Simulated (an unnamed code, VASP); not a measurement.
**PbO in VASP and in the unnamed code**

File INCAR:

```
SYSTEM = PbO
  PREC = Accurate
  ENCUT = 520
  EDIFF = 1E-6
  ISMEAR = -1
  SIGMA = 0.02
  LREAL = .False.
  LASPH = .True.
  NELM = 100
  ALGO = Normal
  ISIF = 2
  LWAVE = .False.
  LCHARG = .False.
  GGA = PE
  NBANDS = 28
```

File KPOINTS:

```
Automatic mesh
0
Gamma
  6 6 6
  0 0 0
```

The input POSCAR:

```
PbO
1.0
    3.9784492919      0.0000000000      0.0000000000
    0.0000000000      3.9784492919      0.0000000000
    0.0000000000      0.0000000000      5.0093266658
Pb O
2 2
Direct
    0.0000000000      0.5000000000      0.2364092148
    0.5000000000      0.0000000000      0.7635907852
    0.5000000000      0.5000000000      0.0000000000
    0.0000000000      0.0000000000      0.0000000000
```

Input for the unnamed code:

```yaml
crystal:
  lattice:
    - [3.9784492919, 0.0, 0.0]
    - [0.0, 3.9784492919, 0.0]
    - [0.0, 0.0, 5.0093266658]
  atoms:
    - { symbol: Pb, position: [0.0, 0.5, 0.2364092148] }
    - { symbol: Pb, position: [0.5, 0.0, 0.7635907852] }
    - { symbol: O, position: [0.5, 0.5, 0.0] }
    - { symbol: O, position: [0.0, 0.0, 0.0] }
kpoints:
  mp_grid: { grid: [6, 6, 6] }
  band_path:
    path:
      - [[0.0, 0.0, 0.0], [2.269118765655e-51, 0.5, 0.0], [0.5, 0.5, 0.0], [0.0, 0.0, 0.0], [0.0, 0.0, 0.5], [2.269118765655e-51, 0.5, 0.5], [0.5, 0.5, 0.5], [0.0, 0.0, 0.5]]
      - [[2.269118765655e-51, 0.5, 0.0], [2.269118765655e-51, 0.5, 0.5]]
      - [[0.5, 0.5, 0.0], [0.5, 0.5, 0.5]]
    npoints: 10
hamiltonian:
  xc: pbe
scf:
  occupations: { method: fermi_dirac, width: 0.02 }
  n_extra_bands: 5
output:
  forces: true
  stress: true
  eigenvalues: true
```

Alike in both runs: task single point; functional PBE; k mesh 6 × 6 × 6; occupations fermi-dirac, width 0.02 eV; no spin polarisation.

|  | VASP | unnamed code |
| --- | --- | --- |
| version | VASP 6.6.1 | unnamed code |
| potentials or method | VASP PAW PBE potentials, release 64 (Pb_d, O) | plane waves, PAW |
| plane-wave cutoff (eV) | 520 | 420 |
| valence electrons in the cell | 40 | 40 |

|  | VASP | unnamed code | unnamed code less VASP |
| --- | --- | --- | --- |
| gap on the k mesh at the Fermi level (eV) | 1.23 | 1.22 | -0.009 |
| pressure (GPa) | 4.6 | 4.5 | -0.08 |
| traceless stress, the component that is largest in VASP (GPa) | -0.66 | -0.64 | +0.017 |
| rms of the force components (eV/Å) | 0.164 | 0.146 | -0.0177 |

Atom by atom the forces differ by 0.018 eV/Å (rms over components).

Neither program's run includes spin-orbit coupling.

How long it took:

|  | VASP | unnamed code |
| --- | --- | --- |
| wall time | not given | 2.8 s |
| run on | 1 core | 2 threads |
| processor | AMD EPYC 9R45 (Zen 5) | AMD EPYC 7R13 (Zen 3) |
| launch command | `mpirun -np 1 vasp_std > vasp.out` | `dft run input.yaml --threads 2 --pin off --max-ram 20275MiB --backend cpu --events-out ev --progress --plain --runs-dir out` |

Each time is that of a single run on a host shared with other jobs, which can slow it. A run may also have computed things that aren't shown. The unnamed code was a development build. These times show the scale of the cost.
